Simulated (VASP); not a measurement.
# HfO2 in VASP: further runs, part 2 of 2

VASP 6.6.1. The steps go on from the part before.

## (4) Single point, PBE

This run uses another cell than the first one.

Contents of INCAR:

```
ALGO     = Normal         # electronic algorithm
DIPOL    = 0.5 0.5 0.303
EDIFF    = 1E-6           # SCF threshold, eV
ENCUT    = 520            # plane-wave cutoff, eV
GGA      = PE             # functional
IDIPOL   = 3            
ISIF     = 2              # what is computed and relaxed
ISMEAR   = -1             # smearing method
LASPH    = T              # aspherical terms in the spheres
LCHARG   = F              # write CHGCAR
LDIPOL   = T            
LREAL    = F              # projectors in reciprocal space
LWAVE    = F              # write WAVECAR
NBANDS   = 18             # bands
NELM     = 100            # most SCF steps
PREC     = Accurate       # precision mode
SIGMA    = 0.02           # smearing width, eV
```

Contents of KPOINTS:

```
k-points
0
Gamma
  12 12 1
```

Contents of POSCAR:

```
HfO2
1.0
    3.0959384661      0.0000000000      0.0000000000
   -1.5479692331      2.6811613602      0.0000000000
    0.0000000000      0.0000000000     29.6840926408
Hf O
1 2
Direct
    0.3333333333      0.6666666667      0.3031926934
    0.6666666667      0.3333333333      0.3420374680
    0.6666666667      0.3333333333      0.2643479189
```

Potentials or basis: VASP PAW PBE potentials, release 64 (Hf_pv, O).

Started as:

```
$ cat potpaw_PBE.64/Hf_pv/POTCAR potpaw_PBE.64/O/POTCAR > POTCAR
$ mpirun -np 1 vasp_std > vasp.out
```

OUTCAR:

```text
EDIFF = 1E-6
   ENCUT = 520
   GGA = PE
   ISIF = 2
   ISMEAR = -1
   LASPH = T
   LREAL = F
   NELM = 100
   PREC = Accurate

 ion  position               nearest neighbor table
   1  0.333  0.667  0.303-   3 2.13   3 2.13   3 2.13   2 2.13   2 2.13   2 2.13
   2  0.667  0.333  0.342-   1 2.13   1 2.13   1 2.13
   3  0.667  0.333  0.264-   1 2.13   1 2.13   1 2.13

  LATTYP: Found a hexagonal cell.
 ALAT       =     3.0959384661
 C/A-ratio  =     9.5880757857

  Lattice vectors:

 A1 = (   3.0959384661,   0.0000000000,   0.0000000000)
 A2 = (  -1.5479692331,   2.6811613602,   0.0000000000)
 A3 = (   0.0000000000,   0.0000000000,  29.6840926408)

Analysis of symmetry for initial positions (statically):
=====================================================================
 Subroutine PRICEL returns:
 Original cell was already a primitive cell.

 Routine SETGRP: Setting up the symmetry group for a
 hexagonal supercell.

 Subroutine GETGRP returns: Found 12 space group operations
 (whereof  6 operations were pure point group operations)
 out of a pool of 24 trial point group operations.

The static configuration has the point symmetry C_3v.
 The point group associated with its full space group is D_3h.

Analysis of symmetry for dynamics (positions and initial velocities):
=====================================================================
 Subroutine PRICEL returns:
 Original cell was already a primitive cell.

 Routine SETGRP: Setting up the symmetry group for a
 hexagonal supercell.

 Subroutine GETGRP returns: Found 12 space group operations
 (whereof  6 operations were pure point group operations)
 out of a pool of 24 trial point group operations.

The dynamic configuration has the point symmetry C_3v.
 The point group associated with its full space group is D_3h.

 Subroutine INISYM returns: Found 12 space group operations
 (whereof  6 operations are pure point group operations),
 and found     1 'primitive' translations
[... 115 lines left out ...]
   LORBIT       =      0    0 simple, 1 ext, 2 COOP (PROOUT), +10 PAW based schemes
   GGA     = PE    functional components
   LHFCALC =     F    Hartree Fock is set to
   AEXX    =    0.0000 exact exchange contribution
   IVDW    =     0    specifies the selected vdW correction
   LEPSILON=     F    determine dielectric tensor
   LRPA    =     F    only Hartree local field effects (RPA)
 non-spin polarized calculation
  energy-cutoff  :      520.00
  volume of cell :      246.40
 maximum number of plane-waves:      6696
 NGX is ok and might be reduce to    24
   NGX = 11   NGY = 11   NGZ =111

 dipolmoment           0.000000      0.000000     -0.000003 electrons x Angstroem

 number of electron      21.9999999 magnetization

 dipolmoment           0.000000      0.000000      0.000002 electrons x Angstroem

 Free energy of the ion-electron system (eV)
  ---------------------------------------------------
  ext. energy  EPLUGINS =         0.00000000
  ---------------------------------------------------
  free energy    TOTEN  =       -28.13768124 eV

  energy without entropy =      -28.13768124  energy(sigma->0) =      -28.13768124

 E-fermi :  -5.9658     XC(G=0):  -2.0211

 val. band max:       -6.5355121386   @ k =   0.1667   0.1667   0.0000
 cond. band min:      -4.5133063505   @ k =   0.2500   0.2500   0.0000
 fundamental gap:      2.0222057881
 Fermi energy:        -5.9658096010

 k-point     1 :       0.0000    0.0000    0.0000
  band No.  band energies     occupation
      1     -36.4172      2.00000
      2     -36.0170      2.00000
      3     -36.0170      2.00000
      4     -24.4288      2.00000
      5     -22.2952      2.00000
      6     -11.0295      2.00000
[... 376 lines left out ...]
      5     -22.9419      2.00000
      6     -10.9536      2.00000
[... 10 lines left out ...]
     17       6.4002      0.00000
     18       6.5603      0.00000

------------------------ aborting loop because EDIFF is reached ----------------------------------------

 vacuum level on the upper side and lower side of the slab       (xc-potential included)        -0.008        -0.008

  FORCE on cell =-STRESS in cart. coord.  units (eV):
  Direction    XX          YY          ZZ          XY          YZ          ZX
  --------------------------------------------------------------------------------------
  -------------------------------------------------------------------------------------
  Total        0.6306885      0.6306885      0.6058244     -0.0000000      0.0000000      0.0000000
  in kB        4.1009683      4.1009683      3.9392930     -0.0000000      0.0000000      0.0000000
  external PRESSURE =       4.0470766 kB  Pullay stress =       0.0000000 kB

 VOLUME and BASIS-vectors are now :
 -----------------------------------------------------------------------------
  energy-cutoff  :      520.00
  volume of cell :      246.40
      direct lattice vectors                 reciprocal lattice vectors
     3.095938466  0.000000000  0.000000000     0.323003836  0.186486352  0.000000000
    -1.547969233  2.681161360  0.000000000     0.000000000  0.372972703  0.000000000
     0.000000000  0.000000000 29.684092641     0.000000000  0.000000000  0.033688077

 POSITION                                       TOTAL-FORCE (eV/Angst)
 -----------------------------------------------------------------------------------
     -0.00000      1.78744      9.00000        -0.000000      0.000000     -0.000000
      1.54797      0.89372     10.15307         0.000000      0.000000      0.284316
      1.54797      0.89372      7.84693        -0.000000     -0.000000     -0.284316
 -----------------------------------------------------------------------------------
    total drift:                               -0.000000      0.000000      0.000095

  FREE ENERGIE OF THE ION-ELECTRON SYSTEM (eV)
  ---------------------------------------------------
  free  energy   TOTEN  =       -28.1376812369 eV

  energy  without entropy=      -28.1376812369  energy(sigma->0) =      -28.13768124

 vacuum level on the upper side and lower side of the slab         1.611         1.611
```

OSZICAR:

```text
N       E                     dE             d eps       ncg     rms          rms(c)
DAV:   1     0.144344081295E+03    0.14434E+03   -0.10246E+04   852   0.903E+02
DAV:   2    -0.143634164036E+02   -0.15871E+03   -0.15094E+03   916   0.209E+02
DAV:   3    -0.333454074134E+02   -0.18982E+02   -0.18902E+02   876   0.765E+01
[... 15 lines left out ...]
DAV:  19    -0.281376739573E+02   -0.49285E-05   -0.78791E-08   756   0.101E-03    0.365E-04
DAV:  20    -0.281376783382E+02   -0.43809E-05   -0.12227E-07   714   0.993E-04    0.360E-04
DAV:  21    -0.281376799381E+02   -0.15999E-05   -0.27489E-08   688   0.507E-04    0.105E-04
DAV:  22    -0.281376809899E+02   -0.10517E-05   -0.14601E-08   666   0.358E-04    0.681E-05
DAV:  23    -0.281376812369E+02   -0.24709E-06   -0.24396E-09   594   0.170E-04
   1 F= -.28137681E+02 E0= -.28137681E+02  d E =-.645584E-13
```

Wall time 1.8 min (1 thread of Intel Xeon Platinum 8488C (Sapphire Rapids), shared host); peak memory 0.36 GiB.

What came out:

```yaml
Free_energy: -28.1377 eV
Largest_force: 0.284 eV/Å
Band_gap_on_the_k_mesh: 2.02 eV (least direct gap 2.12 eV)
```

Forces in eV/Å, atoms in the order of the input:
```
Hf   0.000  0.000  0.000
O    0.000  0.000  0.284
O    0.000  0.000 -0.284
```

Caveat: spin-orbit coupling is left out, which moves the levels of the heavy elements.

## (5) The runs side by side

| cell | gap on the mesh (eV) | largest force (eV/Å) |
| --- | --- | --- |
| a = 2.972, b = 2.972, c = 29.684 Å, angles 90.0, 90.0, 120.0°, 3 atoms, atomic positions A | 2.26 | 0.34 |
| a = 3.034, b = 3.034, c = 29.684 Å, angles 90.0, 90.0, 120.0°, 3 atoms, atomic positions B | 2.15 | 0.31 |
| a = 3.096, b = 3.096, c = 29.684 Å, angles 90.0, 90.0, 120.0°, 3 atoms, atomic positions C | 2.02 | 0.28 |

Alike in all rows: task single point; level PBE; potentials or basis VASP PAW PBE potentials, release 64 (Hf_pv, O); no spin polarisation; k mesh 12 × 12 × 1; cutoff (eV) 520; smearing fermi-dirac 0.02 eV.

Caveats: spin-orbit coupling is left out, which moves the levels of the heavy elements.

Total energies depend on the potentials used, so only differences within one code and one set of settings carry meaning.
